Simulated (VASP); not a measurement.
# In4Sb3As (I-42m) in VASP: single point with r2SCAN

Aim: the single point of In4Sb3As with r2SCAN.

Program: VASP 6.6.1. These are calculated values, not measurements. Logs are shortened: lines on timing, memory, paths and dates and some standing lists are left out, and cuts for length are marked.

### 1 The cell of the first run

It takes space group I-42m (No. 121, tetragonal). Conventional cell: a = 6.573 Å, b = 6.573 Å, c = 13.129 Å, α = 90.00°, β = 90.00°, γ = 90.00°. Within 3.6 Å of As (site symmetry -42m) lie 4 In at 2.73 Å. In (site symmetry m) has 1 As at 2.73 Å and 3 Sb at 2.88 to 2.90 Å within 3.6 Å. Sb (site symmetry -4) has 4 In at 2.88 Å within 3.8 Å. Sb (site symmetry -42m) has 4 In at 2.90 Å within 3.8 Å.

### 2 Single point, r2SCAN (35.46 Å³/atom)

The input, POSCAR:

```
In4Sb3As
1.0
   -3.2866450109      3.2866450109      6.5646693307
    3.2866450109     -3.2866450109      6.5646693307
    3.2866450109      3.2866450109     -6.5646693307
As In Sb
1 4 3
Direct
    0.0000000000      0.0000000000      0.0000000000
    0.6407753707      0.6407753707      0.5231031642
    0.8823277936      0.3592246293      0.0000000000
    0.1176722064      0.1176722064      0.4768968358
    0.3592246293      0.8823277936      0.0000000000
    0.2500000000      0.7500000000      0.5000000000
    0.5000000000      0.5000000000      0.0000000000
    0.7500000000      0.2500000000      0.5000000000
```

The input, INCAR.step1:

```
SYSTEM = In4Sb3As
ALGO = Normal
EDIFF = 1E-4
ENCUT = 520
GGA = PE
ISMEAR = -1
LASPH = .TRUE.
LCHARG = .FALSE.
LREAL = .FALSE.
LWAVE = .TRUE.
NBANDS = 46
NELM = 80
PREC = Accurate
SIGMA = 0.02
```

The input, INCAR.step2:

```
SYSTEM = In4Sb3As
ALGO = Normal
EDIFF = 1E-7
ENCUT = 520
ISIF = 2
ISMEAR = -1
ISTART = 1
LASPH = .TRUE.
LCHARG = .FALSE.
LMIXTAU = .TRUE.
LREAL = .FALSE.
LWAVE = .FALSE.
METAGGA = R2SCAN
NBANDS = 46
NELM = 80
PREC = Accurate
SIGMA = 0.02
```

The input, KPOINTS:

```
k-points
0
G
  6 6 6
  0 0 0
```

Potentials or basis: VASP PAW PBE potentials, release 64 (As, In_d, Sb).

Launch:

```sh
$ cat potpaw_PBE.64/As/POTCAR potpaw_PBE.64/In_d/POTCAR potpaw_PBE.64/Sb/POTCAR > POTCAR
$ cp INCAR.step1 INCAR
$ mpirun -np 1 vasp_std > vasp.out
$ cp INCAR.step2 INCAR
$ mpirun -np 1 vasp_std > vasp.out
```

OUTCAR:

```text
SYSTEM = In4Sb3As
   EDIFF = 1E-7
   ENCUT = 520
   ISIF = 2
   ISMEAR = -1
   ISTART = 1
   LASPH = .TRUE.
   LREAL = .FALSE.
   METAGGA = R2SCAN
   NELM = 80
   PREC = Accurate

 ion  position               nearest neighbor table
   1  0.000  0.000  0.000-   2 2.73   3 2.73   5 2.73   4 2.73
   2  0.641  0.641  0.523-   1 2.73   6 2.88   8 2.88   7 2.90
   3  0.882  0.359  0.000-   1 2.73   6 2.88   8 2.88   7 2.90
   4  0.118  0.118  0.477-   1 2.73   6 2.88   8 2.88   7 2.90
   5  0.359  0.882  0.000-   1 2.73   8 2.88   6 2.88   7 2.90
   6  0.250  0.750  0.500-   4 2.88   5 2.88   3 2.88   2 2.88
   7  0.500  0.500  0.000-   2 2.90   4 2.90   5 2.90   3 2.90
   8  0.750  0.250  0.500-   4 2.88   3 2.88   5 2.88   2 2.88

  LATTYP: Found a body centered tetragonal cell.
 ALAT       =     6.5732900218
 C/A-ratio  =     1.9973770544

  Lattice vectors:

 A1 = (  -3.2866450109,   3.2866450109,   6.5646693307)
 A2 = (   3.2866450109,  -3.2866450109,   6.5646693307)
 A3 = (   3.2866450109,   3.2866450109,  -6.5646693307)

Analysis of symmetry for initial positions (statically):
=====================================================================
 Subroutine PRICEL returns:
 Original cell was already a primitive cell.

 Routine SETGRP: Setting up the symmetry group for a
 body centered tetragonal supercell.

 Subroutine GETGRP returns: Found  8 space group operations
 (whereof  8 operations were pure point group operations)
 out of a pool of 16 trial point group operations.

The static configuration has the point symmetry D_2d.

Analysis of symmetry for dynamics (positions and initial velocities):
=====================================================================
 Subroutine PRICEL returns:
 Original cell was already a primitive cell.

 Routine SETGRP: Setting up the symmetry group for a
 body centered tetragonal supercell.

 Subroutine GETGRP returns: Found  8 space group operations
 (whereof  8 operations were pure point group operations)
 out of a pool of 16 trial point group operations.

The dynamic configuration has the point symmetry D_2d.

 Subroutine INISYM returns: Found  8 space group operations
 (whereof  8 operations are pure point group operations),
 and found     1 'primitive' translations

----------------------------------------------------------------------------------------

                                     Primitive cell

  volume of cell :     283.6472

  direct lattice vectors                    reciprocal lattice vectors
    -3.286645011  3.286645011  6.564669331     0.000000000  0.152130820  0.076165299
     3.286645011 -3.286645011  6.564669331     0.152130820  0.000000000  0.076165299
     3.286645011  3.286645011 -6.564669331     0.152130820  0.152130820  0.000000000

  length of vectors
     8.043566017  8.043566017  8.043566017     0.170132122  0.170132122  0.215145469

  position of ions in fractional coordinates (direct lattice)
     0.000000000  0.000000000  0.000000000
     0.640775371  0.640775371  0.523103164
     0.882327794  0.359224629  0.000000000
     0.117672206  0.117672206  0.476896836
     0.359224629  0.882327794  0.000000000
     0.250000000  0.750000000  0.500000000
     0.500000000  0.500000000  0.000000000
     0.750000000  0.250000000  0.500000000

  ion indices of the primitive-cell ions
   primitive index   ion index
                 1           1
                 2           2
                 3           3
                 4           4
                 5           5
                 6           6
                 7           7
                 8           8

----------------------------------------------------------------------------------------

 KPOINTS: k-points

Automatic generation of k-mesh.
 Grid dimensions read from file:
 generate k-points for:    6    6    6

 Generating k-lattice:

  Cartesian coordinates                     Fractional coordinates (reciprocal lattice)
     0.000000000  0.025355137  0.012694216     0.166666667  0.000000000 -0.000000000
     0.025355137  0.000000000  0.012694216     0.000000000  0.166666667 -0.000000000
     0.025355137  0.025355137  0.000000000     0.000000000  0.000000000  0.166666667

  Length of vectors
     0.028355354  0.028355354  0.035857578

  Shift w.r.t. Gamma in fractional coordinates (k-lattice)
     0.000000000  0.000000000  0.000000000

 Subroutine IBZKPT returns following result:
 ===========================================

 Found     30 irreducible k-points:

 Following reciprocal coordinates:
            Coordinates               Weight
  0.000000  0.000000  0.000000      1.000000
  0.166667  0.000000 -0.000000      8.000000
  0.333333  0.000000  0.000000      8.000000
  0.500000  0.000000  0.000000      4.000000
  0.166667  0.166667 -0.000000      8.000000
  0.333333  0.166667 -0.000000     16.000000
[... 16 lines left out ...]
 -0.333333 -0.333333  0.166667      8.000000
 -0.166667 -0.333333  0.166667      8.000000
 [... further k-points ...]
   k-points           NKPTS =     30   k-points in BZ     NKDIM =     30   number of bands    NBANDS=     46
   number of dos      NEDOS =    301   number of ions     NIONS =      8
   total plane-waves  NPLWV = 216000
   dimension x,y,z NGX =    60 NGY =   60 NGZ =   60
   dimension x,y,z NGXF=   120 NGYF=  120 NGZF=  120
   ions per type =               1   4   3
   NGX,Y,Z   is equivalent  to a cutoff of  12.40, 12.40, 12.40 a.u.
   NGXF,Y,Z  is equivalent  to a cutoff of  24.80, 24.80, 24.80 a.u.
 SYSTEM =  In4Sb3As
   PREC   = accura    normal or accurate (medium, high low for compatibility)
   ISTART =      1    job   : 0-new  1-cont  2-samecut
   ICHARG =      0    charge: 1-file 2-atom 10-const
   ISPIN  =      1    spin polarized calculation?
   LNONCOLLINEAR =      F non collinear calculations
   LSORBIT =      F    spin-orbit coupling
   LASPH  =      T    aspherical Exc in radial PAW
   ENCUT  =  520.0 eV  38.22 Ry    6.18 a.u.  14.96 14.96 14.96*2*pi/ulx,y,z
   NELM   =     80;   NELMIN=  2; NELMDL=  0     # of ELM steps
   EDIFF  = 0.1E-06   stopping-criterion for ELM
   LREAL  =      F    real-space projection
   EDIFFG = 0.1E-05   stopping-criterion for IOM
   NSW    =      0    number of steps for IOM
   IBRION =     -1    ionic relax: 0-MD 1-quasi-New 2-CG
   NFREE  =      0    steps in history (QN), initial steepest desc. (CG)
   ISIF   =      2    stress and relaxation
   ISYM   =      2    0-nonsym 1-usesym 2-fastsym
   POTIM  = 0.5000    time-step for ionic-motion
   TEBEG  =    0.0;   TEEND  =   0.0 temperature during run
   PSTRESS=    0.0 pullay stress
   NELECT =      72.0000    total number of electrons
   NUPDOWN=      -1.0000    fix difference up-down
   EMIN   =  10.00;   EMAX   =-10.00  energy-range for DOS
   EFERMI =   0.00;   METHOD = LEGACY
   ISMEAR =    -1;   SIGMA  =   0.02  broadening in eV -4-tet -1-fermi 0-gaus
   EFERMI_NEDOS =   21; number of points for ismear=-14 and -15
   IALGO  =     38    algorithm
   IMIX   =      4    mixing-type and parameters
     AMIX     =   0.40;   BMIX     =  1.00
     AMIX_MAG =   1.60;   BMIX_MAG =  1.00
  volume/ion in A,a.u.               =      35.46       239.27
  Fermi-wavevector in a.u.,A,eV,Ry     =   1.036556  1.958807 14.618762  1.074449
  Thomas-Fermi vector in A             =   2.170952
   LORBIT       =      0    0 simple, 1 ext, 2 COOP (PROOUT), +10 PAW based schemes
   METAGGA = R2SCAN    functional components
   LHFCALC =     F    Hartree Fock is set to
   AEXX    =    0.0000 exact exchange contribution
   IVDW    =     0    specifies the selected vdW correction
   LEPSILON=     F    determine dielectric tensor
   LRPA    =     F    only Hartree local field effects (RPA)
 non-spin polarized calculation
  energy-cutoff  :      520.00
  volume of cell :      283.65
 maximum number of plane-waves:      7680
   NGX = 29   NGY = 29   NGZ = 29

 number of electron      71.9999994 magnetization

 Free energy of the ion-electron system (eV)
  ---------------------------------------------------
  ext. energy  EPLUGINS =         0.00000000
  ---------------------------------------------------
  free energy    TOTEN  =      -184.15688845 eV

  energy without entropy =     -184.15651160  energy(sigma->0) =     -184.15670003

 E-fermi :   3.8956     XC(G=0):  -8.9367

 val. band max:        3.8844153675   @ k =   0.0000   0.0000   0.0000
 cond. band min:       4.4297745340   @ k =   0.5000   0.5000   0.0000
 fundamental gap:      0.5453591664
 Fermi energy:         3.8956053811

 k-point     1 :       0.0000    0.0000    0.0000
  band No.  band energies     occupation
      1     -11.1083      2.00000
      2     -11.0632      2.00000
      3     -11.0591      2.00000
      4     -11.0056      2.00000
      5     -11.0056      2.00000
      6     -11.0050      2.00000
[... 38 lines left out ...]
     45       8.1033      0.00000
     46       8.2483      0.00000

 k-point     2 :       0.1667    0.0000   -0.0000
  band No.  band energies     occupation
      1     -11.1062      2.00000
      2     -11.0599      2.00000
      3     -11.0579      2.00000
      4     -11.0107      2.00000
      5     -11.0028      2.00000
      6     -11.0024      2.00000
[... 38 lines left out ...]
     45       7.7840      0.00000
     46       8.3010      0.00000

 k-point     3 :       0.3333    0.0000    0.0000
  band No.  band energies     occupation
      1     -11.1016      2.00000
      2     -11.0539      2.00000
      3     -11.0517      2.00000
      4     -11.0232      2.00000
      5     -10.9970      2.00000
      6     -10.9951      2.00000
[... 1018 lines left out ...]
     45       8.3569      0.00000
     46       8.6264      0.00000

 k-point    24 :      -0.1667   -0.3333    0.1667
  band No.  band energies     occupation
      1     -11.1062      2.00000
      2     -11.0641      2.00000
      3     -11.0563      2.00000
      4     -11.0171      2.00000
      5     -11.0006      2.00000
      6     -10.9985      2.00000
[... 38 lines left out ...]
     45       7.8371      0.00000
     46       8.2959      0.00000

 [... further k-points ...]

------------------------ aborting loop because EDIFF is reached ----------------------------------------

  FORCE on cell =-STRESS in cart. coord.  units (eV):
  Direction    XX          YY          ZZ          XY          YZ          ZX
  --------------------------------------------------------------------------------------
  -------------------------------------------------------------------------------------
  Total       -4.2016250     -4.2016250     -4.1946475      0.0000000      0.0000000      0.0000000
  in kB      -23.7328242    -23.7328242    -23.6934119      0.0000000      0.0000000      0.0000000
  external PRESSURE =     -23.7196868 kB  Pullay stress =       0.0000000 kB

 VOLUME and BASIS-vectors are now :
 -----------------------------------------------------------------------------
  energy-cutoff  :      520.00
  volume of cell :      283.65
      direct lattice vectors                 reciprocal lattice vectors
    -3.286645011  3.286645011  6.564669331     0.000000000  0.152130820  0.076165299
     3.286645011 -3.286645011  6.564669331     0.152130820  0.000000000  0.076165299
     3.286645011  3.286645011 -6.564669331     0.152130820  0.152130820  0.000000000

 POSITION                                       TOTAL-FORCE (eV/Angst)
 -----------------------------------------------------------------------------------
      0.00000      0.00000      0.00000         0.000000     -0.000000      0.000000
      1.71925      1.71925      4.97896        -0.005539     -0.005539     -0.012903
     -1.71925      1.71925      8.15038         0.005539     -0.005539      0.012903
      1.56739      1.56739     -1.58571         0.005539      0.005539     -0.012903
      1.71925     -1.71925      8.15038        -0.005539      0.005539      0.012903
      3.28665     -0.00000      3.28233         0.000000     -0.000000      0.000000
      0.00000      0.00000      6.56467         0.000000     -0.000000      0.000000
     -0.00000      3.28665      3.28233         0.000000     -0.000000      0.000000
 -----------------------------------------------------------------------------------
    total drift:                                0.000296      0.000296      0.000283

  FREE ENERGIE OF THE ION-ELECTRON SYSTEM (eV)
  ---------------------------------------------------
  free  energy   TOTEN  =      -184.1568884526 eV

  energy  without entropy=     -184.1565115976  energy(sigma->0) =     -184.15670003
```

Run time: 80 min. Hardware: 1 thread of Intel Xeon 8259CL, shared host; peak memory 0.77 GiB.

Results:

```yaml
Free_energy: -184.1569 eV
Pressure: -2.4 GPa
Largest_force: 0.015 eV/Å
Band_gap_on_the_k_mesh: zero (filled and empty bands touch)
```

Forces in eV/Å, atoms in the order of the input:
```
As   0.000  0.000  0.000
In  -0.006 -0.006 -0.013
In   0.006 -0.006  0.013
In   0.006  0.006 -0.013
In  -0.006  0.006  0.013
Sb   0.000  0.000  0.000
Sb   0.000  0.000  0.000
Sb   0.000  0.000  0.000
```

Caveat: semilocal functionals underestimate gaps, and a narrow one can read as zero; the PAW data sets were made with another functional, which shifts forces and pressure a little; spin-orbit coupling is left out, which moves the levels of the heavy elements.

The gap in the log of VASP goes by the Fermi energy; the results here count the filled bands.